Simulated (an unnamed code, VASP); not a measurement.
Al16HRu8: VASP beside the unnamed code

```
CELL_PARAMETERS angstrom
6.24169 0.00000 0.00000
0.00000 6.24169 0.00000
0.00000 0.00000 8.44361
ATOMIC_POSITIONS crystal
Al 0.98888 0.99960 0.65586
Al 0.00122 0.99964 0.34026
Al 0.51108 0.99960 0.65586
Al 0.49875 0.99964 0.34026
Al 0.99912 0.49963 0.66116
Al 0.00306 0.49961 0.34127
Al 0.24998 0.24765 0.16158
Al 0.24999 0.22446 0.83338
Al 0.50085 0.49963 0.66115
Al 0.49691 0.49961 0.34127
Al 0.74999 0.25101 0.16337
Al 0.74998 0.24995 0.84297
Al 0.24998 0.75160 0.16161
Al 0.24999 0.77475 0.83339
Al 0.74999 0.74824 0.16339
Al 0.74998 0.74929 0.84300
Ru 0.99905 0.99962 0.00344
Ru 0.50092 0.99962 0.00344
Ru 0.99942 0.49962 0.00062
Ru 0.24998 0.24860 0.50373
Ru 0.50055 0.49962 0.00062
Ru 0.74998 0.25107 0.49785
Ru 0.24998 0.75064 0.50371
Ru 0.74998 0.74817 0.49783
H 0.24998 0.49958 0.90524
```

Alike in both runs: functional PBE; k mesh 2 × 2 × 2; occupations fermi-dirac, width 0.05 eV; no spin polarisation.

The unnamed code relaxed the structure, and its values are those at the end. VASP's run is a single point on that final structure, the one shown.

|  | VASP | unnamed code |
| --- | --- | --- |
| version | VASP 6.6.1 | unnamed code |
| potentials or method | VASP PAW PBE potentials, release 64 (Al, Ru_pv, H) | scalar-relativistic, plane waves, PAW |
| plane-wave cutoff (eV) | 400 | 420 |
| valence electrons in the cell | 161 | 177 |

```csv
,VASP,unnamed code,unnamed code less VASP
rms of the force components (eV/Å),0.006,0.006,+0.0007
```

The functional is the same, so the differences come from potentials, cutoffs and numerics. VASP's potentials hold 161 valence electrons a cell and the unnamed code's 177, so a difference there can come from the potentials and not from the codes.

The k mesh is coarse, so the values compare programs but aren't converged.

Cost of the runs:

|  | VASP | unnamed code |
| --- | --- | --- |
| wall time | not given | 23 s |
| run on | 1 core | 2 threads |
| processor | Intel Xeon 8259CL | Intel Xeon Platinum 8259CL (Skylake/Cascade Lake) |
| launch command | `mpirun -np 1 vasp_std > vasp.out` | `dft run input.yaml --threads 2 --pin off --max-ram 5120MiB --backend cpu --events-out ev --progress --plain --runs-dir out` |

Each run was timed once on a shared host, so it is rough. The unnamed code's time covers its whole relaxation, of 4 steps. The unnamed code was a development build.
